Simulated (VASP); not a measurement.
# NaTbC (P-6m2) in VASP: a series of runs, part 2 of 2

VASP 6.6.1. The steps go on from the part before.

## 3. Relaxation of cell and atoms, PBE

Input file INCAR:

```
PREC     = Accurate       # precision mode
ENCUT    = 600            # plane-wave cutoff, eV
EDIFF    = 1E-7           # SCF threshold, eV
ISMEAR   = 0              # smearing method
SIGMA    = 0.1            # smearing width, eV
LREAL    = False          # projectors in reciprocal space
LASPH    = True           # aspherical terms in the spheres
NELM     = 200            # most SCF steps
ALGO     = Normal         # electronic algorithm
ISIF     = 3              # what is computed and relaxed
LWAVE    = False          # write WAVECAR
LCHARG   = False          # write CHGCAR
GGA      = PE             # functional
IBRION   = 2              # ionic algorithm
NSW      = 100            # ionic steps
EDIFFG   = -0.01          # ionic threshold
GGA_COMPAT= False        
NELMIN   = 4            
LMAXMIX  = 6              # l up to which the mixer works
```

Input file KPOINTS:

```
Automatic mesh
0
Gamma
  12 12 10
```

Input file POSCAR:

```
NaTbC
1.0
    4.0289901900      0.0000000000      0.0000000000
   -2.0144950900      3.4892078600      0.0000000000
    0.0000000000      0.0000000000      4.4203987200
Na Tb C
1 1 1
Direct
    0.0000000000      0.0000000000      0.0000000000
    0.6666666700      0.3333333300      0.5000000000
    0.3333333300      0.6666666700      0.5000000000
```

Potentials or basis: VASP PAW PBE potentials, release 64 (Na_pv, Tb_3, C), 4f in core.

Command:

```console
cat potpaw_PBE.64/Na_pv/POTCAR potpaw_PBE.64/Tb_3/POTCAR potpaw_PBE.64/C/POTCAR > POTCAR
mpirun -np 1 vasp_std > vasp.out
```

OUTCAR:

```text
PREC = Accurate
   ENCUT = 600
   EDIFF = 1E-7
   ISMEAR = 0
   LREAL = False
   LASPH = True
   NELM = 200
   ISIF = 3
   GGA = PE
   IBRION = 2
   NSW = 100
   EDIFFG = -0.01
   NELMIN = 4

 ion  position               nearest neighbor table
   1  0.000  0.000  0.000-   2 3.21   2 3.21   2 3.21   2 3.21   2 3.21   2 3.21
   2  0.667  0.333  0.500-   3 2.33   3 2.33   3 2.33   1 3.21   1 3.21   1 3.21   1 3.21   1 3.21
                             1 3.21
   3  0.333  0.667  0.500-   2 2.33   2 2.33   2 2.33

  LATTYP: Found a hexagonal cell.
 ALAT       =     4.0289901900
 C/A-ratio  =     1.0971480474

  Lattice vectors:

 A1 = (   4.0289901900,   0.0000000000,   0.0000000000)
 A2 = (  -2.0144950900,   3.4892078600,   0.0000000000)
 A3 = (   0.0000000000,   0.0000000000,   4.4203987200)

Analysis of symmetry for initial positions (statically):
=====================================================================
 Subroutine PRICEL returns:
 Original cell was already a primitive cell.

 Routine SETGRP: Setting up the symmetry group for a
 hexagonal supercell.

 Subroutine GETGRP returns: Found 12 space group operations
 (whereof 12 operations were pure point group operations)
 out of a pool of 24 trial point group operations.

The static configuration has the point symmetry D_3h.

Analysis of symmetry for dynamics (positions and initial velocities):
=====================================================================
 Subroutine PRICEL returns:
 Original cell was already a primitive cell.

 Routine SETGRP: Setting up the symmetry group for a
 hexagonal supercell.

 Subroutine GETGRP returns: Found 12 space group operations
 (whereof 12 operations were pure point group operations)
 out of a pool of 24 trial point group operations.

The dynamic configuration has the point symmetry D_3h.

 Subroutine INISYM returns: Found 12 space group operations
[... 151 lines left out ...]

  FORCE on cell =-STRESS in cart. coord.  units (eV):
  Direction    XX          YY          ZZ          XY          YZ          ZX
  --------------------------------------------------------------------------------------
  -------------------------------------------------------------------------------------
  Total        0.8587155      0.8587155      2.0232763      0.0000000      0.0000000      0.0000000
  in kB       22.1398858     22.1398858     52.1652484      0.0000000      0.0000000      0.0000000
  external PRESSURE =      32.1483400 kB  Pullay stress =       0.0000000 kB
[... 92 lines left out ...]
  FREE ENERGIE OF THE ION-ELECTRON SYSTEM (eV)
  ---------------------------------------------------
  free  energy   TOTEN  =       -13.3442457041 eV

  energy  without entropy=      -13.3281863198  energy(sigma->0) =      -13.33621601

[... ionic steps 4 to 7 ...]

--------------------------------------- Ionic step        8  -------------------------------------------

 number of electron      20.0000015 magnetization

------------------------ aborting loop because EDIFF is reached ----------------------------------------
[... 69 lines left out ...]
--------------------------------------- Ionic step       10  -------------------------------------------

 number of electron      20.0000019 magnetization

 Free energy of the ion-electron system (eV)
  ---------------------------------------------------
  ext. energy  EPLUGINS =         0.00000000
  ---------------------------------------------------
  free energy    TOTEN  =       -13.45790640 eV

  energy without entropy =      -13.44308460  energy(sigma->0) =      -13.45049550

 E-fermi :   1.6580     XC(G=0):  -8.4330

 val. band max:        1.6539328902   @ k =   0.3333  -0.0000   0.2000
 cond. band min:       1.6580884802   @ k =   0.4167   0.0000   0.1000
 fundamental gap:      0.0041555900
 Fermi energy:         1.6579602508

 k-point     1 :       0.0000    0.0000    0.0000
  band No.  band energies     occupation
      1     -23.1159      2.00000
      2     -23.1158      2.00000
      3     -23.1158      2.00000
      4     -20.3805      2.00000
      5     -19.8416      2.00000
      6     -19.8416      2.00000
      7      -7.4125      2.00000
      8      -0.3148      2.00000
      9      -0.0482      2.00000
     10      -0.0482      2.00000
     11       0.9305      2.00000
     12       5.6053      0.00000
     13       5.6053      0.00000
     14       5.8734      0.00000
[... 377 lines left out ...]
      1     -23.1259      2.00000
      2     -23.1184      2.00000
      3     -23.1131      2.00000
      4     -20.3602      2.00000
      5     -20.0800      2.00000
      6     -19.8958      2.00000
      7      -6.5588      2.00000
      8      -0.5605      2.00000
      9       0.3168      2.00000
     10       1.2545      2.00000
     11       1.3010      2.00000
     12       4.8972      0.00000
     13       5.0063      0.00000
     14       5.4368      0.00000

 [... further k-points ...]

------------------------ aborting loop because EDIFF is reached ----------------------------------------

  FORCE on cell =-STRESS in cart. coord.  units (eV):
  Direction    XX          YY          ZZ          XY          YZ          ZX
  --------------------------------------------------------------------------------------
  -------------------------------------------------------------------------------------
  Total        0.0179362      0.0179362     -0.0201116      0.0000000     -0.0000000      0.0000000
  in kB        0.3828431      0.3828431     -0.4292762      0.0000000     -0.0000000      0.0000000
  external PRESSURE =       0.1121367 kB  Pullay stress =       0.0000000 kB
[... 18 lines left out ...]
  FREE ENERGIE OF THE ION-ELECTRON SYSTEM (eV)
  ---------------------------------------------------
  free  energy   TOTEN  =       -13.4579063956 eV

  energy  without entropy=      -13.4430846041  energy(sigma->0) =      -13.45049550

 reached required accuracy - stopping structural energy minimisation
```

Run time: 11 min. Hardware: 1 thread of Intel Xeon Platinum 8488C (Sapphire Rapids), shared host; peak memory 0.31 GiB.

What came out:

```
Free energy                           : -13.4579 eV
Relaxed volume                        : 25.02 Å³/atom
Relaxed cell                          : a = 4.002 Å, b = 4.002 Å, c = 5.413 Å, α = 90.00°, β = 90.00°, γ = 120.00°
Space group after relaxing (to 0.1 Å) : P-6m2 (No. 187)
Energy gained by relaxing             : 61.7 meV/atom
Ionic steps                           : 10
Pressure after relaxing               : 0.0 GPa
Band gap on the k mesh                : zero (bands 10 and 11 overlap by 1.25 eV)
```

Step by step:
```csv
step,energy change (eV),largest force (eV/Å),pressure (GPa),volume (Å³)
1,0.0000,0.0000,3.21,62.14
2,-0.0611,0.0000,0.48,65.95
3,-0.0713,0.0000,-1.52,69.44
4,-0.1134,0.0000,-1.34,70.82
5,-0.1780,0.0000,-0.71,74.66
6,-0.1835,0.0000,-0.33,76.26
7,-0.1839,0.0000,-0.45,75.84
8,-0.1840,0.0000,-0.41,75.96
9,-0.1850,0.0000,0.09,74.91
10,-0.1850,0.0000,0.01,75.06
```

Final structure:
```
CELL_PARAMETERS angstrom
4.00164 0.00000 0.00000
-2.00082 3.46552 0.00000
0.00000 0.00000 5.41271
ATOMIC_POSITIONS crystal
Na 0.00000 0.00000 0.00000
Tb 0.66667 0.33333 0.50000
C 0.33333 0.66667 0.50000
```

Levels at points of the mesh, in eV from the Fermi level:
```tsv
k point	band 8	band 9	band 10	band 11	band 12	band 13
(0.00, 0.00, 0.00)	-1.97	-1.71	-1.71	-0.73	3.95	3.95
(0.50, 0.00, 0.00)	-1.95	-1.34	0.10	0.22	2.02	3.23
(0.00, 0.00, 0.50)	-2.46	-1.70	-1.70	1.12	2.14	3.68
(0.50, 0.00, 0.50)	-1.91	-1.71	0.24	1.05	2.34	2.86
```

Caveat: the volume moved by over 15 % at a fixed basis, so the end points are rough; spin-orbit coupling is left out, which moves the levels of the heavy elements; the 4f electrons are frozen in the core, so they carry no moment and show no levels. Spin polarisation is off, so any magnetic state and its effect on volume and gap are missing.

## 4. Relaxation of cell and atoms, PBE

Input file INCAR:

```
ALGO = Normal
EDIFF = 1E-7
EDIFFG = -0.01
ENCUT = 600
GGA = PE
GGA_COMPAT = F
IBRION = 2
ISIF = 3
ISMEAR = 0
LASPH = T
LCHARG = F
LMAXMIX = 6
LREAL = F
LWAVE = F
NELM = 200
NELMIN = 4
NSW = 100
PREC = Accurate
SIGMA = 0.1
```

Input file KPOINTS:

```
k-points
0
Gamma
  12 12 10
```

Input file POSCAR:

```
NaTbC
1.0
    3.9933544313     -0.0000000029      0.0000000000
   -1.9966772132      3.4583463853      0.0000000000
    0.0000000000      0.0000000000      5.4143478540
Na Tb C
1 1 1
Direct
    0.0000000000      0.0000000000      0.0000000000
    0.6666666667      0.3333333333      0.5000000000
    0.3333333333      0.6666666667      0.5000000000
```

Command:

```console
cat potpaw_PBE.64/Na_pv/POTCAR potpaw_PBE.64/Tb_3/POTCAR potpaw_PBE.64/C/POTCAR > POTCAR
mpirun -np 1 vasp_std > vasp.out
```

Wall time 4.7 min (1 thread of Intel Xeon Platinum 8488C (Sapphire Rapids), shared host); peak memory 0.35 GiB.

It converged, with:

* Free energy: -13.4617 eV
* Relaxed volume: 25.07 Å³/atom
* Relaxed cell: a = 4.003 Å, b = 4.003 Å, c = 5.418 Å, α = 90.00°, β = 90.00°, γ = 120.00°
* Space group after relaxing (to 0.1 Å): P-6m2 (No. 187)
* Energy gained by relaxing: 0.1 meV/atom
* Ionic steps: 4
* Pressure after relaxing: 0.0 GPa
* Band gap on the k mesh: zero (bands 10 and 11 overlap by 1.25 eV)

Stress tensor (GPa, compression positive):
```
-0.06  0.00  0.00
 0.00 -0.06  0.00
 0.00  0.00  0.02
```

The path:
| step | energy change (eV) | largest force (eV/Å) | pressure (GPa) | volume (Å³) |
| --- | --- | --- | --- | --- |
| 1 | 0.0000 | 0.0000 | 0.29 | 74.77 |
| 2 | -0.0004 | 0.0000 | -0.07 | 75.27 |
| 3 | -0.0004 | 0.0000 | 0.07 | 75.17 |
| 4 | -0.0004 | 0.0000 | -0.03 | 75.20 |

Final structure:
```
CELL_PARAMETERS angstrom
4.00340 0.00000 0.00000
-2.00170 3.46705 0.00000
0.00000 0.00000 5.41812
ATOMIC_POSITIONS crystal
Na 0.00000 0.00000 0.00000
Tb 0.66667 0.33333 0.50000
C 0.33333 0.66667 0.50000
```

Levels at points of the mesh, in eV from the Fermi level:
| k point | band 7 | band 8 | band 9 | band 10 | band 11 | band 12 | band 13 | band 14 |
| --- | --- | --- | --- | --- | --- | --- | --- | --- |
| (0.00, 0.00, 0.00) | -9.07 | -1.97 | -1.70 | -1.70 | -0.73 | 3.94 | 3.94 | 4.21 |
| (0.50, 0.00, 0.00) | -7.96 | -1.95 | -1.34 | 0.10 | 0.22 | 2.02 | 3.23 | 3.54 |
| (0.00, 0.00, 0.50) | -9.01 | -2.46 | -1.69 | -1.69 | 1.11 | 2.13 | 3.67 | 3.67 |
| (0.50, 0.00, 0.50) | -7.93 | -1.91 | -1.71 | 0.24 | 1.05 | 2.34 | 2.86 | 3.19 |

Caveat: spin-orbit coupling is left out, which moves the levels of the heavy elements; the 4f electrons are frozen in the core, so they carry no moment and show no levels.

## 5. Summary

| task | cell | k mesh | smearing | gap on the mesh (eV) | pressure (GPa) | relaxed volume (Å³/atom) |
| --- | --- | --- | --- | --- | --- | --- |
| single point | a = 3.993, b = 5.414, c = 6.917 Å, 6 atoms, atomic positions A | 6 × 4 × 4 | gaussian 0.2 eV | none | 0.5 | - |
| relaxation of cell and atoms | relaxed from a = 4.029, b = 4.029, c = 4.420 Å, angles 90.0, 90.0, 120.0°, 3 atoms, atomic positions B | 12 × 12 × 10 | gaussian 0.1 eV | none | 0.0 | 25.02 |
| relaxation of cell and atoms | relaxed from a = 3.993, b = 3.993, c = 5.414 Å, angles 90.0, 90.0, 120.0°, 3 atoms, atomic positions B | 12 × 12 × 10 | gaussian 0.1 eV | none | 0.0 | 25.07 |

Alike in all rows: level PBE; potentials or basis VASP PAW PBE potentials, release 64 (Na_pv, Tb_3, C), 4f in core; no spin polarisation; cutoff (eV) 600.

Caveats: spin-orbit coupling is left out, which moves the levels of the heavy elements; the 4f electrons are frozen in the core, so they carry no moment and show no levels; the volume moved by over 15 % at a fixed basis, so the end points are rough (at least some runs).

Total energies depend on the potentials used, so only differences within one code and one set of settings carry meaning.
